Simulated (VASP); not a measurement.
La:

```
CELL_PARAMETERS angstrom
0.00000 2.64105 2.64105
2.64105 0.00000 2.64105
2.64105 2.64105 0.00000
ATOMIC_POSITIONS crystal
La 0.00000 0.00000 0.00000
```

This isn't the form of La at room conditions, which is double hcp.

Base run:

| Quantity | Value |
| --- | --- |
| Program | VASP 6.6.1 |
| Functional | LDA |
| Potentials or basis | VASP PAW LDA potentials, release 64 (La) |
| Cutoff | 520 eV |
| k mesh | 13 × 13 × 13 |
| Occupations | fermi-dirac, width 0.08 eV |
| Spin | no spin polarisation |

Its results: band gap on the k mesh zero (an odd number of electrons rules out a gap without spin polarisation); pressure -3.5 GPa.

Question: The run is repeated on the same cell with these changes: functional from LDA to PBEsol; potentials or basis from VASP PAW LDA potentials, release 64 (La) to VASP PAW PBE potentials, release 64 (La). What comes out?

Answer: Band gap on the k mesh zero (an odd number of electrons rules out a gap without spin polarisation); pressure -2.1 GPa.

Caveats: spin-orbit coupling is left out, which moves the levels of the heavy elements; the cell stands under tension (at least some runs); the PAW data sets were made with another functional, which shifts forces and pressure a little (at least some runs).

Timing: of two timed runs behind this, the shorter needed 31 s of wall time and the longer 37 s, on one MPI rank of Intel Xeon Platinum 8124M (Skylake/Cascade Lake). Launch command: `mpirun -np 1 vasp_std > vasp.out`. The hosts were shared with other jobs.
